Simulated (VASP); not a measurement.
# Be2S (P6/mmm) in VASP: a series of runs

The runs below take Be2S through single point, with PBE.

All numbers are computed with VASP 6.6.1; they aren't measurements. Logs are shortened: lines on timing, memory, paths and dates and some standing lists are left out, and cuts for length are marked.

## Step 1: The cell of the first run

Symmetry: P6/mmm, No. 191, hexagonal system. Conventional cell: a = 4.578 Å, b = 4.578 Å, c = 5.768 Å, α = 90.00°, β = 90.00°, γ = 120.00°. Within 2.5 Å of Be (site symmetry 6mm) lie 1 S at 1.86 Å and 1 Be at 2.05 Å. Within 2.5 Å of S (site symmetry 6/mmm) lie 2 Be at 1.86 Å.

The cell was generated, and may not be a known phase.

## Step 2: Single point, PBE

INCAR reads:

```
SYSTEM = Be2S
PREC = Accurate
ENCUT = 600
EDIFF = 1E-6
ISMEAR = 0
SIGMA = 0.2
LREAL = .False.
LASPH = .True.
NELM = 120
ALGO = Normal
ISIF = 2
LWAVE = .False.
LCHARG = .False.
GGA = PE
NBANDS = 12
GGA_COMPAT = .False.
```

KPOINTS reads:

```
Automatic mesh
0
Gamma
  7 7 4
  0 0 0
```

POSCAR reads:

```
Be2S
1.0
    4.5779455797     -0.0000000042      0.0000000000
   -2.2889727862      3.9646171712      0.0000000000
    0.0000000000      0.0000000000      5.7681495855
Be S
2 1
Direct
    0.0000000000      0.0000000000      0.3225892385
    0.0000000000      0.0000000000      0.6774107615
    0.0000000000      0.0000000000      0.0000000000
```

Potentials or basis: VASP PAW PBE potentials, release 64 (Be, S).

The run is started by

```
cat potpaw_PBE.64/Be/POTCAR potpaw_PBE.64/S/POTCAR > POTCAR
mpirun -np 1 vasp_std > vasp.out
```

OUTCAR:

```text
SYSTEM = Be2S
   PREC = Accurate
   ENCUT = 600
   EDIFF = 1E-6
   ISMEAR = 0
   LREAL = .False.
   LASPH = .True.
   NELM = 120
   ISIF = 2
   GGA = PE

 ion  position               nearest neighbor table
   1  0.000  0.000  0.323-   3 1.86   2 2.05
   2  0.000  0.000  0.677-   3 1.86   1 2.05
   3  0.000  0.000  0.000-   1 1.86   2 1.86

  LATTYP: Found a hexagonal cell.
 ALAT       =     4.5779455797
 C/A-ratio  =     1.2599864907

  Lattice vectors:

 A1 = (   4.5779455797,  -0.0000000042,   0.0000000000)
 A2 = (  -2.2889727862,   3.9646171712,   0.0000000000)
 A3 = (   0.0000000000,   0.0000000000,   5.7681495855)

Analysis of symmetry for initial positions (statically):
=====================================================================
 Subroutine PRICEL returns:
 Original cell was already a primitive cell.

 Routine SETGRP: Setting up the symmetry group for a
 hexagonal supercell.

 Subroutine GETGRP returns: Found 24 space group operations
 (whereof 24 operations were pure point group operations)
 out of a pool of 24 trial point group operations.

The static configuration has the point symmetry D_6h.

Analysis of symmetry for dynamics (positions and initial velocities):
=====================================================================
 Subroutine PRICEL returns:
 Original cell was already a primitive cell.

 Routine SETGRP: Setting up the symmetry group for a
 hexagonal supercell.

 Subroutine GETGRP returns: Found 24 space group operations
 (whereof 24 operations were pure point group operations)
 out of a pool of 24 trial point group operations.

The dynamic configuration has the point symmetry D_6h.

 Subroutine INISYM returns: Found 24 space group operations
 (whereof 24 operations are pure point group operations),
 and found     1 'primitive' translations

----------------------------------------------------------------------------------------

                                     Primitive cell

  volume of cell :     104.6908

  direct lattice vectors                    reciprocal lattice vectors
     4.577945580 -0.000000004  0.000000000     0.218438595  0.126115581  0.000000000
    -2.288972786  3.964617171  0.000000000     0.000000000  0.252231163  0.000000000
     0.000000000  0.000000000  5.768149585     0.000000000  0.000000000  0.173365823

  length of vectors
     4.577945580  4.577945580  5.768149585     0.252231163  0.252231163  0.173365823

  position of ions in fractional coordinates (direct lattice)
     0.000000000  0.000000000  0.322589239
     0.000000000  0.000000000  0.677410761
     0.000000000  0.000000000  0.000000000

  ion indices of the primitive-cell ions
   primitive index   ion index
                 1           1
                 2           2
                 3           3

----------------------------------------------------------------------------------------

 KPOINTS: Automatic mesh

Automatic generation of k-mesh.
 Grid dimensions read from file:
 generate k-points for:    7    7    4

 Generating k-lattice:

  Cartesian coordinates                     Fractional coordinates (reciprocal lattice)
     0.031205514  0.018016512  0.000000000     0.142857143  0.000000000  0.000000000
     0.000000000  0.036033023  0.000000000     0.000000000  0.142857143  0.000000000
     0.000000000  0.000000000  0.043341456     0.000000000  0.000000000  0.250000000

  Length of vectors
     0.036033023  0.036033023  0.043341456

  Shift w.r.t. Gamma in fractional coordinates (k-lattice)
     0.000000000  0.000000000  0.000000000

 Subroutine IBZKPT returns following result:
 ===========================================

 Found     24 irreducible k-points:

 Following reciprocal coordinates:
            Coordinates               Weight
  0.000000  0.000000  0.000000      1.000000
  0.142857  0.000000  0.000000      6.000000
  0.285714  0.000000  0.000000      6.000000
  0.428571  0.000000  0.000000      6.000000
  0.142857  0.142857  0.000000      6.000000
  0.285714  0.142857  0.000000     12.000000
[... 16 lines left out ...]
  0.428571  0.142857  0.500000      6.000000
  0.285714  0.285714  0.500000      6.000000
   k-points           NKPTS =     24   k-points in BZ     NKDIM =     24   number of bands    NBANDS=     12
   number of dos      NEDOS =    301   number of ions     NIONS =      3
   total plane-waves  NPLWV =  76800
   dimension x,y,z NGX =    40 NGY =   40 NGZ =   48
   dimension x,y,z NGXF=    80 NGYF=   80 NGZF=   96
   ions per type =               2   1
   NGX,Y,Z   is equivalent  to a cutoff of  14.53, 14.53, 13.83 a.u.
   NGXF,Y,Z  is equivalent  to a cutoff of  29.05, 29.05, 27.67 a.u.
 SYSTEM =  Be2S
   PREC   = accura    normal or accurate (medium, high low for compatibility)
   ISTART =      0    job   : 0-new  1-cont  2-samecut
   ICHARG =      2    charge: 1-file 2-atom 10-const
   ISPIN  =      1    spin polarized calculation?
   LNONCOLLINEAR =      F non collinear calculations
   LSORBIT =      F    spin-orbit coupling
   LASPH  =      T    aspherical Exc in radial PAW
   ENCUT  =  600.0 eV  44.10 Ry    6.64 a.u.   9.14  9.14 11.52*2*pi/ulx,y,z
   NELM   =    120;   NELMIN=  2; NELMDL= -5     # of ELM steps
   EDIFF  = 0.1E-05   stopping-criterion for ELM
   LREAL  =      F    real-space projection
   EDIFFG = 0.1E-04   stopping-criterion for IOM
   NSW    =      0    number of steps for IOM
   IBRION =     -1    ionic relax: 0-MD 1-quasi-New 2-CG
   NFREE  =      0    steps in history (QN), initial steepest desc. (CG)
   ISIF   =      2    stress and relaxation
   ISYM   =      2    0-nonsym 1-usesym 2-fastsym
   POTIM  = 0.5000    time-step for ionic-motion
   TEBEG  =    0.0;   TEEND  =   0.0 temperature during run
   PSTRESS=    0.0 pullay stress
   NELECT =      10.0000    total number of electrons
   NUPDOWN=      -1.0000    fix difference up-down
   EMIN   =  10.00;   EMAX   =-10.00  energy-range for DOS
   EFERMI =   0.00;   METHOD = LEGACY
   ISMEAR =     0;   SIGMA  =   0.20  broadening in eV -4-tet -1-fermi 0-gaus
   EFERMI_NEDOS =   21; number of points for ismear=-14 and -15
   IALGO  =     38    algorithm
   IMIX   =      4    mixing-type and parameters
     AMIX     =   0.40;   BMIX     =  1.00
     AMIX_MAG =   1.60;   BMIX_MAG =  1.00
  volume/ion in A,a.u.               =      34.90       235.50
  Fermi-wavevector in a.u.,A,eV,Ry     =   0.748351  1.414178  7.619661  0.560029
  Thomas-Fermi vector in A             =   1.844619
   LORBIT       =      0    0 simple, 1 ext, 2 COOP (PROOUT), +10 PAW based schemes
   GGA     = PE    functional components
   LHFCALC =     F    Hartree Fock is set to
   AEXX    =    0.0000 exact exchange contribution
   IVDW    =     0    specifies the selected vdW correction
   LEPSILON=     F    determine dielectric tensor
   LRPA    =     F    only Hartree local field effects (RPA)
 non-spin polarized calculation
 Gauss-broadening in eV      SIGMA  =   0.20
  energy-cutoff  :      600.00
  volume of cell :      104.69
 maximum number of plane-waves:      3510
 NGX is ok and might be reduce to    40

 number of electron      10.0000000 magnetization

 Free energy of the ion-electron system (eV)
  ---------------------------------------------------
  ext. energy  EPLUGINS =         0.00000000
  ---------------------------------------------------
  free energy    TOTEN  =       -10.13583940 eV

  energy without entropy =      -10.13583940  energy(sigma->0) =      -10.13583940

 E-fermi :  -1.6158     XC(G=0):  -5.8088

 val. band max:       -2.5355500940   @ k =   0.2857   0.2857   0.5000
 cond. band min:      -0.3055143699   @ k =   0.4286   0.0000   0.5000
 fundamental gap:      2.2300357241
 Fermi energy:        -1.6157590096

 k-point     1 :       0.0000    0.0000    0.0000
  band No.  band energies     occupation
      1     -13.6285      2.00000
      2      -6.2023      2.00000
      3      -3.6873      2.00000
      4      -2.7803      2.00000
      5      -2.7803      2.00000
      6       3.3180      0.00000
      7       3.3180      0.00000
      8       3.5189      0.00000
      9       3.9441      0.00000
     10       3.9441      0.00000
     11       4.5444      0.00000
     12       5.1125      0.00000

 k-point     2 :       0.1429    0.0000    0.0000
  band No.  band energies     occupation
      1     -13.6138      2.00000
      2      -6.1807      2.00000
      3      -3.6337      2.00000
      4      -2.9082      2.00000
      5      -2.8181      2.00000
      6       2.6750      0.00000
      7       3.2145      0.00000
      8       3.3588      0.00000
      9       3.8741      0.00000
     10       4.1156      0.00000
     11       5.1805      0.00000
     12       5.2503      0.00000

 k-point     3 :       0.2857    0.0000    0.0000
  band No.  band energies     occupation
      1     -13.5804      2.00000
      2      -6.1313      2.00000
      3      -3.5829      2.00000
      4      -3.0740      2.00000
      5      -2.9006      2.00000
      6       1.8621      0.00000
      7       2.7381      0.00000
      8       3.0129      0.00000
      9       3.7267      0.00000
     10       4.5902      0.00000
     11       5.4587      0.00000
     12       5.8876      0.00000

 k-point     4 :       0.4286    0.0000    0.0000
  band No.  band energies     occupation
      1     -13.5532      2.00000
      2      -6.0906      2.00000
      3      -3.6748      2.00000
      4      -3.0235      2.00000
      5      -2.9642      2.00000
      6       1.3096      0.00000
      7       2.3926      0.00000
      8       2.8731      0.00000
      9       3.6171      0.00000
     10       4.4380      0.00000
     11       5.5512      0.00000
     12       6.2569      0.00000

 k-point     5 :       0.1429    0.1429    0.0000
  band No.  band energies     occupation
      1     -13.5898      2.00000
      2      -6.1452      2.00000
      3      -3.5752      2.00000
      4      -3.0296      2.00000
      5      -2.9092      2.00000
      6       2.1264      0.00000
      7       2.9152      0.00000
      8       2.9272      0.00000
      9       3.6992      0.00000
     10       4.7812      0.00000
     11       5.4150      0.00000
     12       5.7693      0.00000
[... 228 lines left out ...]
      1     -13.5841      2.00000
      2      -6.3343      2.00000
      3      -3.0798      2.00000
      4      -2.8927      2.00000
      5      -2.7783      2.00000
      6       0.6190      0.00000
      7       1.3154      0.00000
      8       2.7971      0.00000
      9       5.0859      0.00000
     10       6.3760      0.00000
     11       6.4167      0.00000
     12       6.7336      0.00000

 k-point    22 :       0.2857    0.1429    0.5000
  band No.  band energies     occupation
      1     -13.5545      2.00000
      2      -6.2551      2.00000
      3      -3.3283      2.00000
      4      -2.8959      2.00000
      5      -2.6827      2.00000
      6      -0.0078      0.00000
      7       0.9947      0.00000
      8       3.3071      0.00000
      9       5.3591      0.00000
     10       5.7750      0.00000
     11       6.5573      0.00000
     12       6.8043      0.00000

 k-point    23 :       0.4286    0.1429    0.5000
  band No.  band energies     occupation
      1     -13.5412      2.00000
      2      -6.2191      2.00000
      3      -3.4295      2.00000
      4      -2.9481      2.00000
      5      -2.5580      2.00000
      6      -0.3020      0.00000
      7       0.8665      0.00000
      8       3.5628      0.00000
      9       5.3886      0.00000
     10       5.4690      0.00000
     11       6.3979      0.00000
     12       6.8345      0.00000

 k-point    24 :       0.2857    0.2857    0.5000
  band No.  band energies     occupation
      1     -13.5380      2.00000
      2      -6.2108      2.00000
      3      -3.3244      2.00000
      4      -3.1127      2.00000
      5      -2.5356      2.00000
      6      -0.0621      0.00000
      7       0.4106      0.00000
      8       3.6528      0.00000
      9       5.4485      0.00000
     10       5.6299      0.00000
     11       7.3561      0.00000
     12       7.3941      0.00000

------------------------ aborting loop because EDIFF is reached ----------------------------------------

  FORCE on cell =-STRESS in cart. coord.  units (eV):
  Direction    XX          YY          ZZ          XY          YZ          ZX
  --------------------------------------------------------------------------------------
  -------------------------------------------------------------------------------------
  Total        0.1465102      0.1465102     -0.0604912      0.0000000     -0.0000000      0.0000000
  in kB        2.2421779      2.2421779     -0.9257521      0.0000000     -0.0000000      0.0000000
  external PRESSURE =       1.1862012 kB  Pullay stress =       0.0000000 kB

 VOLUME and BASIS-vectors are now :
 -----------------------------------------------------------------------------
  energy-cutoff  :      600.00
  volume of cell :      104.69
      direct lattice vectors                 reciprocal lattice vectors
     4.577945580 -0.000000004  0.000000000     0.218438595  0.126115581  0.000000000
    -2.288972786  3.964617171  0.000000000     0.000000000  0.252231163  0.000000000
     0.000000000  0.000000000  5.768149585     0.000000000  0.000000000  0.173365823

 POSITION                                       TOTAL-FORCE (eV/Angst)
 -----------------------------------------------------------------------------------
      0.00000      0.00000      1.86074         0.000000      0.000000     -0.011457
      0.00000      0.00000      3.90741        -0.000000     -0.000000      0.011457
      0.00000      0.00000      0.00000        -0.000000      0.000000     -0.000000
 -----------------------------------------------------------------------------------
    total drift:                                0.000000     -0.000000      0.000000

  FREE ENERGIE OF THE ION-ELECTRON SYSTEM (eV)
  ---------------------------------------------------
  free  energy   TOTEN  =       -10.1358394046 eV

  energy  without entropy=      -10.1358394046  energy(sigma->0) =      -10.13583940
```

It took 40 s on 1 thread of Intel Xeon (Emerald Rapids), shared host; peak memory 0.26 GiB.

What came out:

| Quantity | Value |
| --- | --- |
| Free energy | -10.1358 eV |
| Pressure | 0.1 GPa |
| Largest force | 0.011 eV/Å |
| Band gap on the k mesh | 2.23 eV (least direct gap 2.26 eV) |

Forces on the atoms (eV/Å):
```
Be   0.000  0.000 -0.011
Be   0.000  0.000  0.011
S    0.000  0.000  0.000
```

Stress tensor (GPa, compression positive):
```
 0.22  0.00  0.00
 0.00  0.22  0.00
 0.00  0.00 -0.09
```

Caveat: this functional lacks dispersion, which binds layers or chains, so the pressure and a relaxed spacing across them are unreliable. A k mesh can miss the band edges.

(Part 1 of 2 ends here.)
